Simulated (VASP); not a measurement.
# Ti4C in VASP: relaxation of the atoms with PBE

Aim: the relaxation of the atoms of Ti4C with PBE.

Everything below comes from runs of VASP 6.6.1. Logs are shortened: lines on timing, memory, paths and dates and some standing lists are left out, and cuts for length are marked.

## Step 1: The cell of the first run

The cell holds a slab with vacuum, 5 atoms: a = 2.908 Å, b = 4.112 Å, c = 19.654 Å, α = 90.00°, β = 90.00°, γ = 90.00°.

## Step 2: Relaxation of the atoms, PBE

File INCAR:

```
SYSTEM = Ti4C
PREC = Accurate
ENCUT = 520
EDIFF = 1E-7
ISMEAR = 0
SIGMA = 0.1
LREAL = .False.
LASPH = .True.
NELM = 60
ALGO = Normal
ISIF = 2
LWAVE = .False.
LCHARG = .False.
LDIPOL = .True.
IDIPOL = 3
DIPOL = 0.5 0.5 0.336
GGA = PE
IBRION = 2
NSW = 36
EDIFFG = -0.025
```

File KPOINTS:

```
Automatic mesh
0
Gamma
  9 7 1
  0 0 0
```

File POSCAR:

```
Ti4C
1.0
    2.9076478547      0.0000000000      0.0000000000
    0.0000000000      4.1120350307      0.0000000000
    0.0000000000      0.0000000000     19.6538060989
Ti C
4 1
Selective dynamics
Direct
    0.5000000000      0.5000000000      0.2035229197  F F F
    0.0000000000      0.0000000000      0.2774945423  F F F
    0.5000000000      0.5000000000      0.3439527020  F F F
    0.0000000000      0.0000000000      0.4148716059  F F F
    0.5000000000      0.5000000000      0.4406746278  F F T
```

Potentials or basis: VASP PAW PBE potentials, release 64 (Ti_sv, C).

On the command line:

```console
$ cat potpaw_PBE.64/Ti_sv/POTCAR potpaw_PBE.64/C/POTCAR > POTCAR
$ mpirun -np 1 vasp_std > vasp.out
```

OUTCAR:

```text
SYSTEM = Ti4C
   PREC = Accurate
   ENCUT = 520
   EDIFF = 1E-7
   ISMEAR = 0
   LREAL = .False.
   LASPH = .True.
   NELM = 60
   ISIF = 2
   GGA = PE
   IBRION = 2
   NSW = 36
   EDIFFG = -0.025

 ion  position               nearest neighbor table
   1  0.500  0.500  0.204-   3 2.76   2 2.91   2 2.91   2 2.91   2 2.91
   2  0.000  0.000  0.277-   4 2.70   3 2.84   3 2.84   3 2.84   3 2.84   1 2.91   1 2.91   1 2.91
                             1 2.91
   3  0.500  0.500  0.344-   5 1.90   1 2.76   2 2.84   2 2.84   2 2.84   2 2.84   4 2.88   4 2.88
                             4 2.88   4 2.88
   4  0.000  0.000  0.415-   2 2.70   3 2.88   3 2.88   3 2.88   3 2.88
   5  0.500  0.500  0.441-   3 1.90

  LATTYP: Found a simple orthorhombic cell.
 ALAT       =     2.9076478547
 B/A-ratio  =     1.4142135624
 C/A-ratio  =     6.7593488211

  Lattice vectors:

 A1 = (   2.9076478547,   0.0000000000,   0.0000000000)
 A2 = (   0.0000000000,   4.1120350307,   0.0000000000)
 A3 = (   0.0000000000,   0.0000000000,  19.6538060989)

Analysis of symmetry for initial positions (statically):
=====================================================================
 Subroutine PRICEL returns:
 Original cell was already a primitive cell.

 Routine SETGRP: Setting up the symmetry group for a
 simple orthorhombic supercell.

 Subroutine GETGRP returns: Found  4 space group operations
 (whereof  4 operations were pure point group operations)
 out of a pool of  8 trial point group operations.

The static configuration has the point symmetry C_2v.

Analysis of symmetry for dynamics (positions and initial velocities):
=====================================================================
 Subroutine PRICEL returns:
 Original cell was already a primitive cell.

 Routine SETGRP: Setting up the symmetry group for a
 simple orthorhombic supercell.

 Subroutine GETGRP returns: Found  4 space group operations
 (whereof  4 operations were pure point group operations)
 out of a pool of  8 trial point group operations.

The dynamic configuration has the point symmetry C_2v.

Analysis of constrained symmetry for selective dynamics:
=====================================================================
 Subroutine PRICEL returns:
 Original cell was already a primitive cell.

 Routine SETGRP: Setting up the symmetry group for a
 simple orthorhombic supercell.

 Subroutine GETGRP returns: Found  4 space group operations
 (whereof  4 operations were pure point group operations)
 out of a pool of  8 trial point group operations.

The constrained configuration has the point symmetry C_2v.

 Subroutine INISYM returns: Found  4 space group operations
 (whereof  4 operations are pure point group operations),
 and found     1 'primitive' translations

----------------------------------------------------------------------------------------

                                     Primitive cell

  volume of cell :     234.9878

  direct lattice vectors                    reciprocal lattice vectors
     2.907647855  0.000000000  0.000000000     0.343920602  0.000000000  0.000000000
     0.000000000  4.112035031  0.000000000     0.000000000  0.243188590  0.000000000
     0.000000000  0.000000000 19.653806099     0.000000000  0.000000000  0.050880730

  length of vectors
     2.907647855  4.112035031 19.653806099     0.343920602  0.243188590  0.050880730

  position of ions in fractional coordinates (direct lattice)
     0.500000000  0.500000000  0.203522920
     0.000000000  0.000000000  0.277494542
     0.500000000  0.500000000  0.343952702
     0.000000000  0.000000000  0.414871606
     0.500000000  0.500000000  0.440674628

  ion indices of the primitive-cell ions
   primitive index   ion index
                 1           1
                 2           2
                 3           3
                 4           4
                 5           5

----------------------------------------------------------------------------------------

 KPOINTS: Automatic mesh

Automatic generation of k-mesh.
 Grid dimensions read from file:
 generate k-points for:    9    7    1

 Generating k-lattice:

  Cartesian coordinates                     Fractional coordinates (reciprocal lattice)
     0.038213400  0.000000000  0.000000000     0.111111111  0.000000000  0.000000000
     0.000000000  0.034741227  0.000000000     0.000000000  0.142857143  0.000000000
     0.000000000  0.000000000  0.050880730     0.000000000  0.000000000  1.000000000

  Length of vectors
     0.038213400  0.034741227  0.050880730

  Shift w.r.t. Gamma in fractional coordinates (k-lattice)
     0.000000000  0.000000000  0.000000000

 Subroutine IBZKPT returns following result:
 ===========================================

 Found     20 irreducible k-points:

 Following reciprocal coordinates:
            Coordinates               Weight
  0.000000  0.000000  0.000000      1.000000
  0.111111  0.000000  0.000000      2.000000
  0.222222  0.000000  0.000000      2.000000
  0.333333  0.000000  0.000000      2.000000
  0.444444  0.000000  0.000000      2.000000
  0.000000  0.142857  0.000000      2.000000
[... 12 lines left out ...]
  0.333333  0.428571  0.000000      4.000000
  0.444444  0.428571  0.000000      4.000000
   k-points           NKPTS =     20   k-points in BZ     NKDIM =     20   number of bands    NBANDS=     31
   number of dos      NEDOS =    301   number of ions     NIONS =      5
   total plane-waves  NPLWV = 115200
   dimension x,y,z NGX =    24 NGY =   32 NGZ =  150
   dimension x,y,z NGXF=    48 NGYF=   64 NGZF=  300
   ions per type =               4   1
   NGX,Y,Z   is equivalent  to a cutoff of  13.72, 12.94, 12.69 a.u.
   NGXF,Y,Z  is equivalent  to a cutoff of  27.44, 25.87, 25.38 a.u.
 SYSTEM =  Ti4C
   PREC   = accura    normal or accurate (medium, high low for compatibility)
   ISTART =      0    job   : 0-new  1-cont  2-samecut
   ICHARG =      2    charge: 1-file 2-atom 10-const
   ISPIN  =      1    spin polarized calculation?
   LNONCOLLINEAR =      F non collinear calculations
   LSORBIT =      F    spin-orbit coupling
   LASPH  =      T    aspherical Exc in radial PAW
   ENCUT  =  520.0 eV  38.22 Ry    6.18 a.u.   5.41  7.65 36.54*2*pi/ulx,y,z
   NELM   =     60;   NELMIN=  2; NELMDL= -5     # of ELM steps
   EDIFF  = 0.1E-06   stopping-criterion for ELM
   LREAL  =      F    real-space projection
   EDIFFG = -.3E-01   stopping-criterion for IOM
   NSW    =     36    number of steps for IOM
   IBRION =      2    ionic relax: 0-MD 1-quasi-New 2-CG
   NFREE  =      1    steps in history (QN), initial steepest desc. (CG)
   ISIF   =      2    stress and relaxation
   ISYM   =      2    0-nonsym 1-usesym 2-fastsym
   POTIM  = 0.5000    time-step for ionic-motion
   TEBEG  =    0.0;   TEEND  =   0.0 temperature during run
   PSTRESS=    0.0 pullay stress
   NELECT =      52.0000    total number of electrons
   NUPDOWN=      -1.0000    fix difference up-down
   EMIN   =  10.00;   EMAX   =-10.00  energy-range for DOS
   EFERMI =   0.00;   METHOD = LEGACY
   ISMEAR =     0;   SIGMA  =   0.10  broadening in eV -4-tet -1-fermi 0-gaus
   EFERMI_NEDOS =   21; number of points for ismear=-14 and -15
   IALGO  =     38    algorithm
   IMIX   =      4    mixing-type and parameters
     AMIX     =   0.40;   BMIX     =  1.00
     AMIX_MAG =   1.60;   BMIX_MAG =  1.00
  volume/ion in A,a.u.               =      47.00       317.16
  Fermi-wavevector in a.u.,A,eV,Ry     =   0.990210  1.871226 13.340741  0.980517
  Thomas-Fermi vector in A             =   2.121865
   LORBIT       =      0    0 simple, 1 ext, 2 COOP (PROOUT), +10 PAW based schemes
   GGA     = PE    functional components
   LHFCALC =     F    Hartree Fock is set to
   AEXX    =    0.0000 exact exchange contribution
   IVDW    =     0    specifies the selected vdW correction
   LEPSILON=     F    determine dielectric tensor
   LRPA    =     F    only Hartree local field effects (RPA)
 conjugate gradient relaxation of ions
 non-spin polarized calculation
 Gauss-broadening in eV      SIGMA  =   0.10
  energy-cutoff  :      520.00
  volume of cell :      234.99
 maximum number of plane-waves:      6369
 NGX is ok and might be reduce to    24

 dipolmoment           0.000000      0.000000     -0.144599 electrons x Angstroem

--------------------------------------- Ionic step        1  -------------------------------------------

 number of electron      52.0000013 magnetization

 Free energy of the ion-electron system (eV)
  ---------------------------------------------------
  ext. energy  EPLUGINS =         0.00000000
  ---------------------------------------------------
  free energy    TOTEN  =       -36.40404614 eV

  energy without entropy =      -36.35510113  energy(sigma->0) =      -36.37957364

------------------------ aborting loop because EDIFF is reached ----------------------------------------

  FORCE on cell =-STRESS in cart. coord.  units (eV):
  Direction    XX          YY          ZZ          XY          YZ          ZX
  --------------------------------------------------------------------------------------
  -------------------------------------------------------------------------------------
  Total       -1.5083863     -9.1458298      3.1920474      0.0000000      0.0000000      0.0000000
  in kB      -10.2843747    -62.3574597     21.7637956      0.0000000      0.0000000      0.0000000
  external PRESSURE =     -16.9593462 kB  Pullay stress =       0.0000000 kB
[... 63 lines left out ...]
  energy  without entropy=      -36.3555284710  energy(sigma->0) =      -36.37996074

--------------------------------------- Ionic step        3  -------------------------------------------

 number of electron      52.0000013 magnetization

 dipolmoment           0.000000      0.000000      0.125872 electrons x Angstroem

 Free energy of the ion-electron system (eV)
  ---------------------------------------------------
  ext. energy  EPLUGINS =         0.00000000
  ---------------------------------------------------
  free energy    TOTEN  =       -36.40441435 eV

  energy without entropy =      -36.35558385  energy(sigma->0) =      -36.37999910

 E-fermi :  -0.2401     XC(G=0):  -4.7044

 val. band max:       -0.2452511240   @ k =   0.2222   0.4286   0.0000
 cond. band min:      -0.2379640743   @ k =   0.0000   0.2857   0.0000
 fundamental gap:      0.0072870498
 Fermi energy:        -0.2400596747

 k-point     1 :       0.0000    0.0000    0.0000
  band No.  band energies     occupation
      1     -57.4603      2.00000
      2     -57.2064      2.00000
      3     -56.6932      2.00000
      4     -56.3486      2.00000
      5     -33.7787      2.00000
      6     -33.6617      2.00000
[... 669 lines left out ...]
     30       0.6053      0.00000
     31       0.7811      0.00000

------------------------ aborting loop because EDIFF is reached ----------------------------------------

 vacuum level on the upper side and lower side of the slab       (xc-potential included)         0.916        -0.938

  FORCE on cell =-STRESS in cart. coord.  units (eV):
  Direction    XX          YY          ZZ          XY          YZ          ZX
  --------------------------------------------------------------------------------------
  -------------------------------------------------------------------------------------
  Total       -1.4487582     -9.1449270      3.3694189      0.0000000      0.0000000      0.0000000
  in kB       -9.8778221    -62.3513043     22.9731375      0.0000000      0.0000000      0.0000000
  external PRESSURE =     -16.4186630 kB  Pullay stress =       0.0000000 kB

 VOLUME and BASIS-vectors are now :
 -----------------------------------------------------------------------------
  energy-cutoff  :      520.00
  volume of cell :      234.99
      direct lattice vectors                 reciprocal lattice vectors
     2.907647855  0.000000000  0.000000000     0.343920602  0.000000000  0.000000000
     0.000000000  4.112035031  0.000000000     0.000000000  0.243188590  0.000000000
     0.000000000  0.000000000 19.653806099     0.000000000  0.000000000  0.050880730
[... 11 lines left out ...]
  FREE ENERGIE OF THE ION-ELECTRON SYSTEM (eV)
  ---------------------------------------------------
  free  energy   TOTEN  =       -36.4044143501 eV

  energy  without entropy=      -36.3555838509  energy(sigma->0) =      -36.37999910

 reached required accuracy - stopping structural energy minimisation

 vacuum level on the upper side and lower side of the slab         4.996         3.092
```

Run time: 8.1 min. Hardware: 1 thread of Intel Xeon (Emerald Rapids), shared host; peak memory 0.41 GiB.

Results:

```yaml
Free_energy: -36.4044 eV
Energy_gained_by_relaxing: 0.1 meV/atom
Ionic_steps: 3
Band_gap_on_the_k_mesh: zero (bands 26 and 27 overlap by 0.31 eV)
```

Step by step:
| step | energy change (eV) | largest force on free atoms (eV/Å) | pressure (GPa) |
| --- | --- | --- | --- |
| 1 | 0.0000 | 0.1077 | -1.70 |
| 2 | -0.0003 | 0.0267 | -1.66 |
| 3 | -0.0004 | 0.0022 | -1.64 |

Final structure:
```
Ti C
1.0
     2.90765    0.00000    0.00000
     0.00000    4.11204    0.00000
     0.00000    0.00000   19.65381
Ti C
4 1
Direct
  0.50000 0.50000 0.20352
  0.00000 0.00000 0.27749
  0.50000 0.50000 0.34395
  0.00000 0.00000 0.41487
  0.50000 0.50000 0.44032
```
